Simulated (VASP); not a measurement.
Runs of VASP 6.6.1 on GaN. The structure is that of space group R3m (No. 160), or close to it. The cells are those of the table. 

```tsv
cell	gap on the mesh (eV)	pressure (GPa)	largest force (eV/Å)
a = 3.404 Å, angles 52.2°, 2 atoms	0.85	(b)	0.67
a = 3.267 Å, angles 56.6°, 2 atoms	1.87	2.6	0.54
a = 3.653 Å, angles 45.7°, 2 atoms	none	28.0	0.33
a = 4.006 Å, angles 38.9°, 2 atoms	none	51.7	1.08
a = 2.855 Å, angles 82.7°, 2 atoms	0.09	99.0	29.89
a = 3.108 Å, angles 63.2°, 2 atoms	1.89	2.8	1.00
a = 3.031 Å, angles 67.3°, 2 atoms	1.45	(a)	3.19
a = 2.833 Å, 2 atoms	none	202.3	67.03
```

Alike in all rows: task single point; level r2SCAN; potentials or basis VASP PAW PBE potentials, release 64 (Ga_d, N); no spin polarisation; k mesh 12 × 12 × 12; cutoff (eV) 520; smearing gaussian 0.05 eV.

Question: Estimate the missing entries.

Answer: (a) 9.5; (b) 9.8.

Caveats: the PAW data sets were made with another functional, which shifts forces and pressure a little.

A k mesh can miss the band edges, and the runs leave out spin-orbit coupling on Ga.

A gap of «none» marks levels without a gap at the run's occupations.

Cost: 8 timed runs behind this (r2SCAN single point; inputs of 2 atoms) took 82 s to 5.6 min of wall time each (median 2 min), on one MPI rank of Intel Xeon 6975P-C or Intel Xeon Platinum 8488C (Sapphire Rapids). Launch command: `mpirun -np 1 vasp_std > vasp.out`. The hosts were shared with other jobs, which can slow a run.
